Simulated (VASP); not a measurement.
Set up this calculation in VASP 6.6.1, as the native input.

```
Task                      : relaxation of the atoms
Functional                : RPBE
Potentials or basis       : VASP PAW PBE potentials, release 64 (Pd)
Cutoff                    : 520 eV
k mesh                    : 10 × 7 × 1
Occupations               : gaussian, width 0.1 eV
Spin                      : no spin polarisation
Dipole correction         : yes
Atoms held fixed (from 0) : [0, 1, 2]
Further INCAR settings    : ALGO = Fast; EDIFF = 1e-06; IBRION = 2; EDIFFG = -0.03; NSW = 90
```

The structure of Pd lies in POSCAR:

```
Pd
1.0
    2.8139136277      0.0000000000      0.0000000000
    0.0000000000      3.9794748157      0.0000000000
    0.0000000000      0.0000000000     24.0347840693
Pd
6
Selective dynamics
Direct
    0.5000000000      0.5000000000      0.3536541030  F F F
    0.0000000000      0.0000000000      0.4121924618  F F F
    0.5000000000      0.5000000000      0.4707308206  F F F
    0.0000000000      0.0000000000      0.5292691794  T T T
    0.5000000000      0.5000000000      0.5878075382  T T T
    0.0000000000      0.0000000000      0.6463458970  T T T
```

One way to write it, as run:

INCAR

```
  PREC = Accurate
  ENCUT = 520
  EDIFF = 1E-6
  ISMEAR = 0
  SIGMA = 0.1
  LREAL = False
  LASPH = True
  NELM = 60
  ALGO = Fast
  ISIF = 2
  LWAVE = False
  LCHARG = False
  LDIPOL = True
  IDIPOL = 3
  DIPOL = 0.5 0.5 0.500
  GGA = RP
  IBRION = 2
  NSW = 90
  EDIFFG = -0.03
  KPAR = 4
```

KPOINTS

```
Automatic mesh
0
Gamma
  10 7 1
```

Potentials or basis: VASP PAW PBE potentials, release 64 (Pd).

Run with:

```sh
$ cat potpaw_PBE.64/Pd/POTCAR > POTCAR
$ mpirun -np 4 vasp_std > vasp.out
```

Results of the run:

```
Energy gained by relaxing : 4.1 meV/atom
Ionic steps               : 6
Band gap on the k mesh    : zero (bands 30 and 31 overlap by 0.36 eV)
```

It took 7.6 min on 4 MPI ranks on Oxide Virtual Turin-like Processor, on a shared host, peak memory 0.46 GiB a rank.
